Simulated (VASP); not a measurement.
# CuI (I-4m2) in VASP: single point with PBE

Aim: the single point of CuI with PBE.

Everything below comes from runs of VASP 6.6.1. Logs are shortened: lines on timing, memory, paths and dates and some standing lists are left out, and cuts for length are marked.

### Step 1. The cell of the first run

The structure is tetragonal, space group I-4m2 (No. 119). The conventional cell has a = 4.125 Å, b = 4.125 Å, c = 6.024 Å, α = 90.00°, β = 90.00°, γ = 90.00°. Within 3.4 Å of Cu (site symmetry -4m2) lie 4 I at 2.55 Å. I (site symmetry -4m2) has 4 Cu at 2.55 Å within 3.4 Å.

### Step 2. Single point, PBE (biaxial xy strain -3.2%)

INCAR

```
ALGO     = Normal         # electronic algorithm
EDIFF    = 1E-6           # SCF threshold, eV
ENCUT    = 520            # plane-wave cutoff, eV
GGA      = PE             # functional
ISIF     = 2              # what is computed and relaxed
ISMEAR   = -1             # smearing method
LASPH    = T              # aspherical terms in the spheres
LCHARG   = F              # write CHGCAR
LREAL    = F              # projectors in reciprocal space
LWAVE    = F              # write WAVECAR
NBANDS   = 16             # bands
NELM     = 100            # most SCF steps
PREC     = Accurate       # precision mode
SIGMA    = 0.02           # smearing width, eV
```

KPOINTS

```
k-points
0
Gamma
  8 8 8
```

POSCAR

```
CuI
1.0
    0.0000000000      2.9168489913      3.0120291112
    2.9168489913      0.0000000000      3.0120291112
    2.9168489913      2.9168489913      0.0000000000
Cu I
1 1
Direct
    0.0000000000      0.0000000000      0.0000000000
    0.2500000000      0.2500000000      0.2500000000
```

Potentials or basis: VASP PAW PBE potentials, release 64 (Cu, I).

Started as:

```bash
> cat potpaw_PBE.64/Cu/POTCAR potpaw_PBE.64/I/POTCAR > POTCAR
> mpirun -np 1 vasp_std > vasp.out
```

OUTCAR:

```text
EDIFF = 1E-6
   ENCUT = 520
   GGA = PE
   ISIF = 2
   ISMEAR = -1
   LASPH = T
   LREAL = F
   NELM = 100
   PREC = Accurate

 ion  position               nearest neighbor table
   1  0.000  0.000  0.000-   2 2.55   2 2.55   2 2.55   2 2.55
   2  0.250  0.250  0.250-   1 2.55   1 2.55   1 2.55   1 2.55

  LATTYP: Found a body centered tetragonal cell.
 ALAT       =     4.1250474029
 C/A-ratio  =     1.4603609690

  Lattice vectors:

 A1 = (  -2.9168489913,   0.0000000000,   3.0120291112)
 A2 = (   2.9168489913,   0.0000000000,   3.0120291112)
 A3 = (   0.0000000000,   2.9168489913,  -3.0120291112)

Analysis of symmetry for initial positions (statically):
=====================================================================
 Subroutine PRICEL returns:
 Original cell was already a primitive cell.

 Routine SETGRP: Setting up the symmetry group for a
 body centered tetragonal supercell.

 Subroutine GETGRP returns: Found  8 space group operations
 (whereof  8 operations were pure point group operations)
 out of a pool of 16 trial point group operations.

The static configuration has the point symmetry D_2d.

Analysis of symmetry for dynamics (positions and initial velocities):
=====================================================================
 Subroutine PRICEL returns:
 Original cell was already a primitive cell.

 Routine SETGRP: Setting up the symmetry group for a
 body centered tetragonal supercell.

 Subroutine GETGRP returns: Found  8 space group operations
 (whereof  8 operations were pure point group operations)
 out of a pool of 16 trial point group operations.

The dynamic configuration has the point symmetry D_2d.

 Subroutine INISYM returns: Found  8 space group operations
 (whereof  8 operations are pure point group operations),
 and found     1 'primitive' translations

----------------------------------------------------------------------------------------

                                     Primitive cell

  volume of cell :      51.2527

  direct lattice vectors                    reciprocal lattice vectors
     0.000000000  2.916848991  3.012029111    -0.171417856  0.171417856  0.166001052
     2.916848991  0.000000000  3.012029111     0.171417856 -0.171417856  0.166001052
     2.916848991  2.916848991  0.000000000     0.171417856  0.171417856 -0.166001052

  length of vectors
     4.192890102  4.192890102  4.125047403     0.293810333  0.293810333  0.293810333

  position of ions in fractional coordinates (direct lattice)
     0.000000000  0.000000000  0.000000000
     0.250000000  0.250000000  0.250000000

  ion indices of the primitive-cell ions
   primitive index   ion index
                 1           1
                 2           2

----------------------------------------------------------------------------------------

 KPOINTS: k-points

Automatic generation of k-mesh.
 Grid dimensions read from file:
 generate k-points for:    8    8    8

 Generating k-lattice:

  Cartesian coordinates                     Fractional coordinates (reciprocal lattice)
    -0.021427232  0.021427232  0.020750131     0.125000000  0.000000000  0.000000000
     0.021427232 -0.021427232  0.020750131     0.000000000  0.125000000  0.000000000
     0.021427232  0.021427232 -0.020750131    -0.000000000 -0.000000000  0.125000000

  Length of vectors
     0.036726292  0.036726292  0.036726292

  Shift w.r.t. Gamma in fractional coordinates (k-lattice)
     0.000000000  0.000000000  0.000000000

 Subroutine IBZKPT returns following result:
 ===========================================

 Found     59 irreducible k-points:

 Following reciprocal coordinates:
            Coordinates               Weight
  0.000000  0.000000  0.000000      1.000000
  0.125000 -0.000000  0.000000      8.000000
  0.250000 -0.000000  0.000000      8.000000
  0.375000  0.000000  0.000000      8.000000
  0.500000 -0.000000  0.000000      4.000000
  0.125000  0.125000  0.000000      2.000000
[... 16 lines left out ...]
  0.250000 -0.000000  0.125000     16.000000
  0.375000  0.000000  0.125000     16.000000
 [... further k-points ...]
   k-points           NKPTS =     59   k-points in BZ     NKDIM =     59   number of bands    NBANDS=     16
   number of dos      NEDOS =    301   number of ions     NIONS =      2
   total plane-waves  NPLWV =  32768
   dimension x,y,z NGX =    32 NGY =   32 NGZ =   32
   dimension x,y,z NGXF=    64 NGYF=   64 NGZF=   64
   ions per type =               1   1
   NGX,Y,Z   is equivalent  to a cutoff of  12.69, 12.69, 12.90 a.u.
   NGXF,Y,Z  is equivalent  to a cutoff of  25.38, 25.38, 25.79 a.u.
 SYSTEM =  unknown system
   PREC   = accura    normal or accurate (medium, high low for compatibility)
   ISTART =      0    job   : 0-new  1-cont  2-samecut
   ICHARG =      2    charge: 1-file 2-atom 10-const
   ISPIN  =      1    spin polarized calculation?
   LNONCOLLINEAR =      F non collinear calculations
   LSORBIT =      F    spin-orbit coupling
   LASPH  =      T    aspherical Exc in radial PAW
   ENCUT  =  520.0 eV  38.22 Ry    6.18 a.u.   7.80  7.80  7.67*2*pi/ulx,y,z
   NELM   =    100;   NELMIN=  2; NELMDL= -5     # of ELM steps
   EDIFF  = 0.1E-05   stopping-criterion for ELM
   LREAL  =      F    real-space projection
   EDIFFG = 0.1E-04   stopping-criterion for IOM
   NSW    =      0    number of steps for IOM
   IBRION =     -1    ionic relax: 0-MD 1-quasi-New 2-CG
   NFREE  =      0    steps in history (QN), initial steepest desc. (CG)
   ISIF   =      2    stress and relaxation
   ISYM   =      2    0-nonsym 1-usesym 2-fastsym
   POTIM  = 0.5000    time-step for ionic-motion
   TEBEG  =    0.0;   TEEND  =   0.0 temperature during run
   PSTRESS=    0.0 pullay stress
   NELECT =      18.0000    total number of electrons
   NUPDOWN=      -1.0000    fix difference up-down
   EMIN   =  10.00;   EMAX   =-10.00  energy-range for DOS
   EFERMI =   0.00;   METHOD = LEGACY
   ISMEAR =    -1;   SIGMA  =   0.02  broadening in eV -4-tet -1-fermi 0-gaus
   EFERMI_NEDOS =   21; number of points for ismear=-14 and -15
   IALGO  =     38    algorithm
   IMIX   =      4    mixing-type and parameters
     AMIX     =   0.40;   BMIX     =  1.00
     AMIX_MAG =   1.60;   BMIX_MAG =  1.00
  volume/ion in A,a.u.               =      25.63       172.94
  Fermi-wavevector in a.u.,A,eV,Ry     =   1.155030  2.182690 18.151459  1.334095
  Thomas-Fermi vector in A             =   2.291662
   LORBIT       =      0    0 simple, 1 ext, 2 COOP (PROOUT), +10 PAW based schemes
   GGA     = PE    functional components
   LHFCALC =     F    Hartree Fock is set to
   AEXX    =    0.0000 exact exchange contribution
   IVDW    =     0    specifies the selected vdW correction
   LEPSILON=     F    determine dielectric tensor
   LRPA    =     F    only Hartree local field effects (RPA)
 non-spin polarized calculation
  energy-cutoff  :      520.00
  volume of cell :       51.25
 maximum number of plane-waves:      1392
   NGX = 15   NGY = 15   NGZ = 15

 number of electron      17.9999985 magnetization

 Free energy of the ion-electron system (eV)
  ---------------------------------------------------
  ext. energy  EPLUGINS =         0.00000000
  ---------------------------------------------------
  free energy    TOTEN  =        -5.49544836 eV

  energy without entropy =       -5.49544836  energy(sigma->0) =       -5.49544836

 E-fermi :   5.7963     XC(G=0):  -9.3304

 val. band max:        5.3936316843   @ k =   0.0000   0.0000   0.0000
 cond. band min:       6.7528999661   @ k =   0.0000   0.0000   0.0000
 fundamental gap:      1.3592682818
 Fermi energy:         5.7963254487

 k-point     1 :       0.0000    0.0000    0.0000
  band No.  band energies     occupation
      1      -9.1002      2.00000
      2       1.3125      2.00000
      3       1.3531      2.00000
      4       1.3531      2.00000
      5       3.1364      2.00000
      6       3.1698      2.00000
[... 8 lines left out ...]
     15      14.8315      0.00000
     16      15.3528      0.00000

 k-point     2 :       0.1250   -0.0000    0.0000
  band No.  band energies     occupation
      1      -9.0123      2.00000
      2       1.0408      2.00000
      3       1.3303      2.00000
      4       1.3682      2.00000
      5       3.1308      2.00000
      6       3.1606      2.00000
[... 8 lines left out ...]
     15      14.4635      0.00000
     16      14.5362      0.00000

 k-point     3 :       0.2500   -0.0000    0.0000
  band No.  band energies     occupation
      1      -8.7851      2.00000
      2       0.3074      2.00000
      3       1.3325      2.00000
      4       1.4019      2.00000
      5       3.1325      2.00000
      6       3.1511      2.00000
[... 8 lines left out ...]
     15      14.2196      0.00000
     16      14.4019      0.00000

 k-point     4 :       0.3750    0.0000    0.0000
  band No.  band energies     occupation
      1      -8.5313      2.00000
      2      -0.4318      2.00000
      3       1.3279      2.00000
      4       1.4305      2.00000
      5       3.1626      2.00000
      6       3.1664      2.00000
[... 8 lines left out ...]
     15      15.1119      0.00000
     16      15.2304      0.00000

 k-point     5 :       0.5000   -0.0000    0.0000
  band No.  band energies     occupation
      1      -8.4164      2.00000
      2      -0.7385      2.00000
      3       1.3237      2.00000
      4       1.4405      2.00000
      5       3.1830      2.00000
      6       3.1847      2.00000
[... 8 lines left out ...]
     15      16.3709      0.00000
     16      16.6006      0.00000

 k-point     6 :       0.1250    0.1250    0.0000
  band No.  band energies     occupation
      1      -8.9880      2.00000
      2       0.9793      2.00000
      3       1.3513      2.00000
      4       1.3513      2.00000
      5       3.0983      2.00000
      6       3.1823      2.00000
[... 8 lines left out ...]
     15      14.7971      0.00000
     16      15.5003      0.00000

 k-point     7 :       0.2500    0.1250    0.0000
  band No.  band energies     occupation
      1      -8.8103      2.00000
      2       0.4758      2.00000
      3       1.3207      2.00000
      4       1.3648      2.00000
      5       3.0741      2.00000
      6       3.1886      2.00000
[... 8 lines left out ...]
     15      15.2138      0.00000
     16      15.6135      0.00000

 k-point     8 :       0.3750    0.1250    0.0000
  band No.  band energies     occupation
      1      -8.5621      2.00000
      2      -0.1828      2.00000
      3       1.2239      2.00000
      4       1.3971      2.00000
      5       3.0962      2.00000
      6       3.1949      2.00000
[... 8 lines left out ...]
     15      15.2356      0.00000
     16      15.7392      0.00000

 k-point     9 :       0.5000    0.1250    0.0000
  band No.  band energies     occupation
      1      -8.3906      2.00000
      2      -0.6017      2.00000
      3       1.1146      2.00000
      4       1.4308      2.00000
      5       3.1359      2.00000
      6       3.1872      2.00000
[... 8 lines left out ...]
     15      16.0452      0.00000
     16      16.4309      0.00000
[... 172 lines left out ...]
 k-point    19 :       0.5000    0.3750    0.0000
  band No.  band energies     occupation
      1      -8.2513      2.00000
      2      -0.6234      2.00000
      3       1.1207      2.00000
      4       1.3834      2.00000
      5       3.0388      2.00000
      6       3.2307      2.00000
[... 8 lines left out ...]
     15      16.9305      0.00000
     16      18.0103      0.00000

 k-point    20 :      -0.3750    0.3750    0.0000
  band No.  band energies     occupation
      1      -8.2206      2.00000
      2      -0.4198      2.00000
      3       0.5648      2.00000
      4       1.4170      2.00000
      5       2.9959      2.00000
      6       3.1817      2.00000
[... 8 lines left out ...]
     15      15.6371      0.00000
     16      19.0397      0.00000

 k-point    21 :       0.5000    0.5000    0.0000
  band No.  band energies     occupation
      1      -8.2191      2.00000
      2      -0.7826      2.00000
      3       1.3734      2.00000
      4       1.3734      2.00000
      5       3.0860      2.00000
      6       3.2027      2.00000
[... 8 lines left out ...]
     15      16.9466      0.00000
     16      17.7765      0.00000

 k-point    22 :       0.1250    0.0000    0.1250
  band No.  band energies     occupation
      1      -8.9805      2.00000
      2       1.0175      2.00000
      3       1.2943      2.00000
      4       1.3381      2.00000
      5       3.1214      2.00000
      6       3.1632      2.00000
[... 8 lines left out ...]
     15      14.9531      0.00000
     16      15.1150      0.00000

 k-point    23 :       0.2500   -0.0000    0.1250
  band No.  band energies     occupation
      1      -8.7970      2.00000
      2       0.4863      2.00000
      3       1.2858      2.00000
      4       1.3376      2.00000
      5       3.0967      2.00000
      6       3.1729      2.00000
[... 8 lines left out ...]
     15      14.9855      0.00000
     16      15.6558      0.00000

 k-point    24 :       0.3750    0.0000    0.1250
  band No.  band energies     occupation
      1      -8.5480      2.00000
      2      -0.1925      2.00000
      3       1.2485      2.00000
      4       1.3360      2.00000
      5       3.1100      2.00000
      6       3.1893      2.00000
[... 8 lines left out ...]
     15      15.3001      0.00000
     16      15.8294      0.00000

 [... further k-points ...]

------------------------ aborting loop because EDIFF is reached ----------------------------------------

  FORCE on cell =-STRESS in cart. coord.  units (eV):
  Direction    XX          YY          ZZ          XY          YZ          ZX
  --------------------------------------------------------------------------------------
  -------------------------------------------------------------------------------------
  Total        1.5133606      1.5133606      1.3419038      0.0000000      0.0000000      0.0000000
  in kB       47.3081483     47.3081483     41.9483526      0.0000000      0.0000000      0.0000000
  external PRESSURE =      45.5215497 kB  Pullay stress =       0.0000000 kB

 VOLUME and BASIS-vectors are now :
 -----------------------------------------------------------------------------
  energy-cutoff  :      520.00
  volume of cell :       51.25
      direct lattice vectors                 reciprocal lattice vectors
     0.000000000  2.916848991  3.012029111    -0.171417856  0.171417856  0.166001052
     2.916848991  0.000000000  3.012029111     0.171417856 -0.171417856  0.166001052
     2.916848991  2.916848991  0.000000000     0.171417856  0.171417856 -0.166001052

 POSITION                                       TOTAL-FORCE (eV/Angst)
 -----------------------------------------------------------------------------------
      0.00000      0.00000      0.00000         0.000000      0.000000      0.000000
      1.45842      1.45842      1.50601        -0.000000     -0.000000      0.000000
 -----------------------------------------------------------------------------------
    total drift:                               -0.000001     -0.000001      0.000000

  FREE ENERGIE OF THE ION-ELECTRON SYSTEM (eV)
  ---------------------------------------------------
  free  energy   TOTEN  =        -5.4954483630 eV

  energy  without entropy=       -5.4954483630  energy(sigma->0) =       -5.49544836
```

Run time: 15 s. Hardware: 1 thread of Intel Xeon 6975P-C (Granite Rapids), shared host; peak memory 0.2 GiB.

What came out:

```yaml
Free_energy: -5.4954 eV
Pressure: 4.6 GPa
Band_gap_on_the_k_mesh: 1.36 eV
```

Levels at points of the mesh, in eV from the valence-band top:
| k point | band 7 | band 8 | band 9 | band 10 | band 11 | band 12 |
| --- | --- | --- | --- | --- | --- | --- |
| (0.00, 0.00, 0.00) | -0.07 | 0.00 | 0.00 | 1.36 | 4.73 | 4.78 |
| (0.50, 0.00, 0.00) | -2.15 | -0.91 | -0.83 | 2.20 | 5.22 | 5.45 |
| (0.50, 0.50, 0.00) | -2.14 | -1.82 | -1.82 | 2.62 | 2.99 | 9.59 |
| (0.50, 0.00, 0.50) | -2.12 | -1.86 | -1.80 | 2.47 | 2.75 | 9.85 |

Caveat: the cell differs from its parent crystal (biaxial xy strain -3.2%); the cell stands under pressure; spin-orbit coupling is left out, which moves the levels of the heavy elements.
